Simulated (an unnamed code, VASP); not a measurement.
**One calculation of Te2Mo, two programs**

```xyz
6
Lattice="6.2317 0.0000 0.0000 0.0000 3.4094 0.0000 -0.0840 0.0000 35.4374" Properties=species:S:1:pos:R:3 pbc="T T T"
Te    2.6296    2.5570   19.1611
Te    3.5182    0.8523   16.2763
Te    5.6917    0.8523   19.7219
Te    0.4560    2.5570   15.7155
Mo    1.0883    0.8523   17.6289
Mo    5.0594    2.5570   17.8085
```

Change from the starting cell: volume scaled by 0.94.

Alike in both runs: task single point; functional PBEsol; k mesh 4 × 8 × 1; occupations fermi-dirac, width 0.05 eV; no spin polarisation.

|  | VASP | unnamed code |
| --- | --- | --- |
| version | VASP 6.6.1 | unnamed code |
| potentials or method | VASP PAW PBE potentials, release 64 (Te, Mo_sv), cutoff 520 eV | all-electron LAPW, scalar-relativistic |

```csv
,VASP,unnamed code,unnamed code less VASP
gap on the k mesh at the Fermi level (eV),none,none,-
rms of the force components (eV/Å),0.344,0.330,-0.0138
```

VASP's potentials were made for PBE, not for PBEsol. Atom by atom the forces differ by 0.014 eV/Å (rms over components). A gap of «none» marks a metal or a gap that the smearing closes. The unnamed code ran all-electron here, and VASP with PAW potentials.

Neither program's run includes spin-orbit coupling.

How long it took:

- unnamed code: 73 s of wall time on 4 threads of an AMD EPYC 7R13 (Zen 3), started by `dft run input.yaml --threads 4 --pin off --max-ram 12288MiB --backend cpu --events-out ev --progress --plain --runs-dir out`.

Each run was timed once on a shared host, so it is rough. A time includes anything else that the run computed. The unnamed code was a development build.
